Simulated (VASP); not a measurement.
# CO2 (I-42d) in VASP: notebook

The runs below take CO2 through single point, with PBEsol.

All numbers are computed with VASP 6.6.1; they aren't measurements. Logs are shortened: lines on timing, memory, paths and dates and some standing lists are left out, and cuts for length are marked.

## 1. The cell of the first run

The structure is tetragonal, space group I-42d (No. 122). Conventional cell: a = 3.752 Å, b = 3.752 Å, c = 5.893 Å, α = 90.00°, β = 90.00°, γ = 90.00°. Within 1.8 Å of C (site symmetry -4) lie 4 O at 1.38 Å. Within 1.8 Å of O (site symmetry 2) lie 2 C at 1.38 Å.

## 2. Single point, PBEsol (6.91 Å³/atom)

INCAR

```
  PREC = Accurate
  ENCUT = 1340
  EDIFF = 1E-6
  ISMEAR = 0
  SIGMA = 0.02
  LREAL = F
  LASPH = T
  NELM = 120
  ALGO = Normal
  ISIF = 2
  LWAVE = F
  LCHARG = F
  GGA = PS
  NBANDS = 25
  GGA_COMPAT = F
```

KPOINTS

```
regular mesh
0
Gamma
  8 8 8
```

POSCAR

```
CO2
1.0
   -1.8757514874      1.8757514874      2.9464168697
    1.8757514874     -1.8757514874      2.9464168697
    1.8757514874      1.8757514874     -2.9464168697
C O
2 4
Direct
    0.7500000000      0.2500000000      0.5000000000
    0.0000000000      0.0000000000      0.0000000000
    0.6913989748      0.1250000000      0.0663989748
    0.0586010252      0.6250000000      0.9336010252
    0.3750000000      0.3086010252      0.4336010252
    0.8750000000      0.9413989748      0.5663989748
```

Potentials or basis: VASP PAW PBE potentials, release 64 (C_h, O_h).

The run is started by

```bash
> cat potpaw_PBE.64/C_h/POTCAR potpaw_PBE.64/O_h/POTCAR > POTCAR
> mpirun -np 1 vasp_std > vasp.out
```

OUTCAR:

```text
PREC = Accurate
   ENCUT = 1340
   EDIFF = 1E-6
   ISMEAR = 0
   LREAL = F
   LASPH = T
   NELM = 120
   ISIF = 2
   GGA = PS

 ion  position               nearest neighbor table
   1  0.750  0.250  0.500-   5 1.38   4 1.38   3 1.38   6 1.38
   2  0.000  0.000  0.000-   4 1.38   3 1.38   5 1.38   6 1.38
   3  0.691  0.125  0.066-   1 1.38   2 1.38
   4  0.059  0.625  0.934-   2 1.38   1 1.38
   5  0.375  0.309  0.434-   1 1.38   2 1.38
   6  0.875  0.941  0.566-   1 1.38   2 1.38

  LATTYP: Found a body centered tetragonal cell.
 ALAT       =     3.7515029748
 C/A-ratio  =     1.5707927673

  Lattice vectors:

 A1 = (  -1.8757514874,   1.8757514874,   2.9464168697)
 A2 = (   1.8757514874,  -1.8757514874,   2.9464168697)
 A3 = (   1.8757514874,   1.8757514874,  -2.9464168697)

Analysis of symmetry for initial positions (statically):
=====================================================================
 Subroutine PRICEL returns:
 Original cell was already a primitive cell.

 Routine SETGRP: Setting up the symmetry group for a
 body centered tetragonal supercell.

 Subroutine GETGRP returns: Found  8 space group operations
 (whereof  4 operations were pure point group operations)
 out of a pool of 16 trial point group operations.

The static configuration has the point symmetry S_4 .
 The point group associated with its full space group is D_2d.

Analysis of symmetry for dynamics (positions and initial velocities):
=====================================================================
 Subroutine PRICEL returns:
 Original cell was already a primitive cell.

 Routine SETGRP: Setting up the symmetry group for a
 body centered tetragonal supercell.

 Subroutine GETGRP returns: Found  8 space group operations
 (whereof  4 operations were pure point group operations)
 out of a pool of 16 trial point group operations.

The dynamic configuration has the point symmetry S_4 .
 The point group associated with its full space group is D_2d.

 Subroutine INISYM returns: Found  8 space group operations
 (whereof  4 operations are pure point group operations),
 and found     1 'primitive' translations

----------------------------------------------------------------------------------------

                                     Primitive cell

  volume of cell :      41.4672

  direct lattice vectors                    reciprocal lattice vectors
    -1.875751487  1.875751487  2.946416870     0.000000000  0.266559831  0.169697644
     1.875751487 -1.875751487  2.946416870     0.266559831  0.000000000  0.169697644
     1.875751487  1.875751487 -2.946416870     0.266559831  0.266559831  0.000000000

  length of vectors
     3.964626042  3.964626042  3.964626042     0.315992775  0.315992775  0.376972529

  position of ions in fractional coordinates (direct lattice)
     0.750000000  0.250000000  0.500000000
     0.000000000  0.000000000  0.000000000
     0.691398975  0.125000000  0.066398975
     0.058601025  0.625000000  0.933601025
     0.375000000  0.308601025  0.433601025
     0.875000000  0.941398975  0.566398975

  ion indices of the primitive-cell ions
   primitive index   ion index
                 1           1
                 2           2
                 3           3
                 4           4
                 5           5
                 6           6

----------------------------------------------------------------------------------------

 KPOINTS: regular mesh

Automatic generation of k-mesh.
 Grid dimensions read from file:
 generate k-points for:    8    8    8

 Generating k-lattice:

  Cartesian coordinates                     Fractional coordinates (reciprocal lattice)
     0.000000000  0.033319979  0.021212205     0.125000000  0.000000000 -0.000000000
     0.033319979  0.000000000  0.021212205     0.000000000  0.125000000 -0.000000000
     0.033319979  0.033319979  0.000000000     0.000000000  0.000000000  0.125000000

  Length of vectors
     0.039499097  0.039499097  0.047121566

  Shift w.r.t. Gamma in fractional coordinates (k-lattice)
     0.000000000  0.000000000  0.000000000

 Subroutine IBZKPT returns following result:
 ===========================================

 Found     59 irreducible k-points:

 Following reciprocal coordinates:
            Coordinates               Weight
  0.000000  0.000000  0.000000      1.000000
  0.125000 -0.000000  0.000000      8.000000
  0.250000 -0.000000  0.000000      8.000000
  0.375000 -0.000000  0.000000      8.000000
  0.500000 -0.000000  0.000000      4.000000
  0.125000  0.125000  0.000000      8.000000
[... 16 lines left out ...]
  0.250000  0.125000  0.125000     16.000000
  0.375000  0.125000  0.125000      8.000000
 [... further k-points ...]
   k-points           NKPTS =     59   k-points in BZ     NKDIM =     59   number of bands    NBANDS=     25
   number of dos      NEDOS =    301   number of ions     NIONS =      6
   total plane-waves  NPLWV = 110592
   dimension x,y,z NGX =    48 NGY =   48 NGZ =   48
   dimension x,y,z NGXF=    96 NGYF=   96 NGZF=   96
   ions per type =               2   4
   NGX,Y,Z   is equivalent  to a cutoff of  20.13, 20.13, 20.13 a.u.
   NGXF,Y,Z  is equivalent  to a cutoff of  40.26, 40.26, 40.26 a.u.
 SYSTEM =  unknown system
   PREC   = accura    normal or accurate (medium, high low for compatibility)
   ISTART =      0    job   : 0-new  1-cont  2-samecut
   ICHARG =      2    charge: 1-file 2-atom 10-const
   ISPIN  =      1    spin polarized calculation?
   LNONCOLLINEAR =      F non collinear calculations
   LSORBIT =      F    spin-orbit coupling
   LASPH  =      T    aspherical Exc in radial PAW
   ENCUT  = 1340.0 eV  98.49 Ry    9.92 a.u.  11.83 11.83 11.83*2*pi/ulx,y,z
   NELM   =    120;   NELMIN=  2; NELMDL= -5     # of ELM steps
   EDIFF  = 0.1E-05   stopping-criterion for ELM
   LREAL  =      F    real-space projection
   EDIFFG = 0.1E-04   stopping-criterion for IOM
   NSW    =      0    number of steps for IOM
   IBRION =     -1    ionic relax: 0-MD 1-quasi-New 2-CG
   NFREE  =      0    steps in history (QN), initial steepest desc. (CG)
   ISIF   =      2    stress and relaxation
   ISYM   =      2    0-nonsym 1-usesym 2-fastsym
   POTIM  = 0.5000    time-step for ionic-motion
   TEBEG  =    0.0;   TEEND  =   0.0 temperature during run
   PSTRESS=    0.0 pullay stress
   NELECT =      32.0000    total number of electrons
   NUPDOWN=      -1.0000    fix difference up-down
   EMIN   =  10.00;   EMAX   =-10.00  energy-range for DOS
   EFERMI =   0.00;   METHOD = LEGACY
   ISMEAR =     0;   SIGMA  =   0.02  broadening in eV -4-tet -1-fermi 0-gaus
   EFERMI_NEDOS =   21; number of points for ismear=-14 and -15
   IALGO  =     38    algorithm
   IMIX   =      4    mixing-type and parameters
     AMIX     =   0.40;   BMIX     =  1.00
     AMIX_MAG =   1.60;   BMIX_MAG =  1.00
  volume/ion in A,a.u.               =       6.91        46.64
  Fermi-wavevector in a.u.,A,eV,Ry     =   1.501608  2.837628 30.678777  2.254826
  Thomas-Fermi vector in A             =   2.612956
   LORBIT       =      0    0 simple, 1 ext, 2 COOP (PROOUT), +10 PAW based schemes
   GGA     = PS    functional components
   LHFCALC =     F    Hartree Fock is set to
   AEXX    =    0.0000 exact exchange contribution
   IVDW    =     0    specifies the selected vdW correction
   LEPSILON=     F    determine dielectric tensor
   LRPA    =     F    only Hartree local field effects (RPA)
 non-spin polarized calculation
 Gauss-broadening in eV      SIGMA  =   0.02
  energy-cutoff  :     1340.00
  volume of cell :       41.47
 maximum number of plane-waves:      4652
   NGX = 23   NGY = 23   NGZ = 23

 number of electron      32.0000001 magnetization

 Free energy of the ion-electron system (eV)
  ---------------------------------------------------
  ext. energy  EPLUGINS =         0.00000000
  ---------------------------------------------------
  free energy    TOTEN  =       -46.19431424 eV

  energy without entropy =      -46.19431424  energy(sigma->0) =      -46.19431424

 E-fermi :   4.7166     XC(G=0): -12.1760

 val. band max:        4.5665699415   @ k =   0.5000  -0.0000   0.0000
 cond. band min:      12.1904023758   @ k =   0.0000   0.0000   0.0000
 fundamental gap:      7.6238324343
 Fermi energy:         4.7166407704

 k-point     1 :       0.0000    0.0000    0.0000
  band No.  band energies     occupation
      1     -20.2642      2.00000
      2     -14.6039      2.00000
      3     -14.6039      2.00000
      4     -13.8922      2.00000
      5     -10.0737      2.00000
      6      -5.5355      2.00000
[... 17 lines left out ...]
     24      19.9687      0.00000
     25      19.9687      0.00000

 k-point     2 :       0.1250   -0.0000    0.0000
  band No.  band energies     occupation
      1     -20.1473      2.00000
      2     -14.8635      2.00000
      3     -14.6434      2.00000
      4     -14.0461      2.00000
      5      -9.7498      2.00000
      6      -5.5274      2.00000
[... 17 lines left out ...]
     24      20.0687      0.00000
     25      20.1271      0.00000

 k-point     3 :       0.2500   -0.0000    0.0000
  band No.  band energies     occupation
      1     -19.8174      2.00000
      2     -15.6135      2.00000
      3     -14.7184      2.00000
      4     -14.2287      2.00000
      5      -9.1177      2.00000
      6      -5.5134      2.00000
[... 17 lines left out ...]
     24      20.0168      0.00000
     25      20.2683      0.00000

 k-point     4 :       0.3750   -0.0000    0.0000
  band No.  band energies     occupation
      1     -19.3665      2.00000
      2     -16.4502      2.00000
      3     -14.7678      2.00000
      4     -14.3630      2.00000
      5      -8.6354      2.00000
      6      -5.4424      2.00000
[... 17 lines left out ...]
     24      19.9897      0.00000
     25      20.1752      0.00000

 k-point     5 :       0.5000   -0.0000    0.0000
  band No.  band energies     occupation
      1     -19.1011      2.00000
      2     -16.8614      2.00000
      3     -14.7798      2.00000
      4     -14.4208      2.00000
      5      -8.4747      2.00000
      6      -5.3918      2.00000
[... 17 lines left out ...]
     24      19.6837      0.00000
     25      20.6350      0.00000

 k-point     6 :       0.1250    0.1250    0.0000
  band No.  band energies     occupation
      1     -19.9619      2.00000
      2     -15.2301      2.00000
      3     -14.7178      2.00000
      4     -14.2559      2.00000
      5      -9.2774      2.00000
      6      -5.6190      2.00000
[... 17 lines left out ...]
     24      19.8254      0.00000
     25      20.2762      0.00000
[... 393 lines left out ...]
 k-point    21 :       0.5000    0.5000    0.0000
  band No.  band energies     occupation
      1     -17.9593      2.00000
      2     -17.9593      2.00000
      3     -14.8222      2.00000
      4     -14.8222      2.00000
      5      -7.3426      2.00000
      6      -7.3426      2.00000
[... 17 lines left out ...]
     24      19.8225      0.00000
     25      20.6366      0.00000

 k-point    22 :       0.1250    0.1250    0.1250
  band No.  band energies     occupation
      1     -19.5131      2.00000
      2     -16.0806      2.00000
      3     -14.8435      2.00000
      4     -14.3366      2.00000
      5      -8.7223      2.00000
      6      -6.1097      2.00000
[... 17 lines left out ...]
     24      19.6473      0.00000
     25      20.7872      0.00000

 k-point    23 :       0.2500    0.1250    0.1250
  band No.  band energies     occupation
      1     -19.0619      2.00000
      2     -16.7481      2.00000
      3     -14.9233      2.00000
      4     -14.4862      2.00000
      5      -8.2451      2.00000
      6      -6.1046      2.00000
[... 17 lines left out ...]
     24      19.5657      0.00000
     25      20.5784      0.00000

 k-point    24 :       0.3750    0.1250    0.1250
  band No.  band energies     occupation
      1     -18.7808      2.00000
      2     -17.1186      2.00000
      3     -14.9437      2.00000
      4     -14.5531      2.00000
      5      -8.0564      2.00000
      6      -6.0395      2.00000
[... 17 lines left out ...]
     24      19.3418      0.00000
     25      20.9437      0.00000

 [... further k-points ...]

------------------------ aborting loop because EDIFF is reached ----------------------------------------

  FORCE on cell =-STRESS in cart. coord.  units (eV):
  Direction    XX          YY          ZZ          XY          YZ          ZX
  --------------------------------------------------------------------------------------
  -------------------------------------------------------------------------------------
  Total        4.1590802      4.1590802      4.1414168      0.0000000      0.0000000      0.0000000
  in kB      160.6952700    160.6952700    160.0128044      0.0000000      0.0000000      0.0000000
  external PRESSURE =     160.4677815 kB  Pullay stress =       0.0000000 kB

 VOLUME and BASIS-vectors are now :
 -----------------------------------------------------------------------------
  energy-cutoff  :     1340.00
  volume of cell :       41.47
      direct lattice vectors                 reciprocal lattice vectors
    -1.875751487  1.875751487  2.946416870     0.000000000  0.266559831  0.169697644
     1.875751487 -1.875751487  2.946416870     0.266559831  0.000000000  0.169697644
     1.875751487  1.875751487 -2.946416870     0.266559831  0.266559831  0.000000000

 POSITION                                       TOTAL-FORCE (eV/Angst)
 -----------------------------------------------------------------------------------
      0.00000      1.87575      1.47321         0.000000     -0.000000      0.000000
      0.00000      0.00000      0.00000         0.000000     -0.000000     -0.000000
     -0.93788      1.18697      2.20981         0.000000     -0.028391     -0.000000
      2.81363      0.68878     -0.73660         0.000000      0.028391      0.000000
      0.68878      0.93788      0.73660         0.028391     -0.000000      0.000000
      1.18697      0.93788      3.68302        -0.028391     -0.000000     -0.000000
 -----------------------------------------------------------------------------------
    total drift:                                0.000000      0.000000      0.000000

  FREE ENERGIE OF THE ION-ELECTRON SYSTEM (eV)
  ---------------------------------------------------
  free  energy   TOTEN  =       -46.1943142401 eV

  energy  without entropy=      -46.1943142401  energy(sigma->0) =      -46.19431424
```

Wall time 5.2 min (1 thread of AMD EPYC 7R43 (Zen 3), shared host); peak memory 0.38 GiB.

Results:

| Quantity | Value |
| --- | --- |
| Free energy | -46.1943 eV |
| Pressure | 16.0 GPa |
| Largest force | 0.028 eV/Å |
| Band gap on the k mesh | 7.62 eV (least direct gap 7.91 eV) |

Forces in eV/Å, atoms in the order of the input:
```
C    0.000  0.000  0.000
C    0.000  0.000  0.000
O    0.000 -0.028  0.000
O    0.000  0.028  0.000
O    0.028  0.000  0.000
O   -0.028  0.000  0.000
```

Levels at points of the mesh, in eV from the valence-band top:
```csv
k point,band 12,band 13,band 14,band 15,band 16,band 17,band 18,band 19,band 20,band 21
"(0.00, 0.00, 0.00)",-1.64,-1.64,-0.72,-0.72,-0.29,7.62,10.09,10.09,10.39,12.43
"(0.50, 0.00, 0.00)",-2.76,-1.79,-1.53,-0.41,0.00,8.84,10.14,10.73,10.75,12.80
"(0.50, 0.50, 0.00)",-2.79,-0.66,-0.66,-0.54,-0.54,9.71,9.71,10.51,10.51,11.90
"(0.50, 0.50, 0.50)",-3.12,-2.99,-2.99,-0.09,-0.09,8.94,8.94,11.24,11.24,11.93
```

Caveat: the cell stands under pressure; the PAW data sets were made with another functional, which shifts forces and pressure a little. A k mesh can miss the band edges.

## 3. Single point, PBEsol

This run uses another cell than the first one, of 7.59 Å³/atom.

INCAR

```
ALGO = Normal
EDIFF = 1E-6
ENCUT = 1340
GGA = PS
GGA_COMPAT = F
ISIF = 2
ISMEAR = 0
LASPH = T
LCHARG = T
LELF = T
LREAL = F
LVHAR = T
LWAVE = F
NBANDS = 25
NELM = 120
PREC = Accurate
SIGMA = 0.02
```

KPOINTS

```
k-points
0
Gamma
  8 8 8
```

POSCAR

```
CO2
1.0
   -1.9589458393      1.9589458393      2.9686465352
    1.9589458393     -1.9589458393      2.9686465352
    1.9589458393      1.9589458393     -2.9686465352
C O
2 4
Direct
    0.7500000000      0.2500000000      0.5000000000
    0.0000000000      0.0000000000      0.0000000000
    0.7077697658      0.1250000000      0.0827697658
    0.0422302342      0.6250000000      0.9172302342
    0.3750000000      0.2922302342      0.4172302342
    0.8750000000      0.9577697658      0.5827697658
```

Potentials or basis: VASP PAW PBE potentials, release 64 (C_h, O_h).

The run is started by

```bash
> cat potpaw_PBE.64/C_h/POTCAR potpaw_PBE.64/O_h/POTCAR > POTCAR
> mpirun -np 1 vasp_std > vasp.out
```

It took 2.2 min on 1 thread of Intel Xeon 6975P-C (Granite Rapids), shared host; peak memory 0.44 GiB.

It converged, with:

```
Free energy            : -46.3925 eV
Pressure               : 0.0 GPa
Largest force          : 0.028 eV/Å
Band gap on the k mesh : 7.63 eV (least direct gap 8.06 eV)
```

Forces on the atoms (eV/Å):
```
C    0.000  0.000  0.000
C    0.000  0.000  0.000
O    0.000 -0.028  0.000
O    0.000  0.028  0.000
O    0.028  0.000  0.000
O   -0.028  0.000  0.000
```

Stress tensor (GPa, compression positive):
```
 0.05  0.00  0.00
 0.00  0.05  0.00
 0.00  0.00 -0.14
```

Levels at points of the mesh, in eV from the valence-band top:
```
           k point  band 14  band 15  band 16  band 17  band 18  band 19
(0.00, 0.00, 0.00)    -0.89    -0.89    -0.43     7.63     9.48     9.48
(0.50, 0.00, 0.00)    -1.44    -0.44     0.00     8.38     9.66     9.91
(0.50, 0.50, 0.00)    -0.67    -0.54    -0.54     9.12     9.12    10.06
(0.50, 0.50, 0.50)    -2.91    -0.02    -0.02     8.95     8.95    10.91
```

Caveat: the PAW data sets were made with another functional, which shifts forces and pressure a little. A k mesh can miss the band edges.

(Continued in part 2 of 2.)
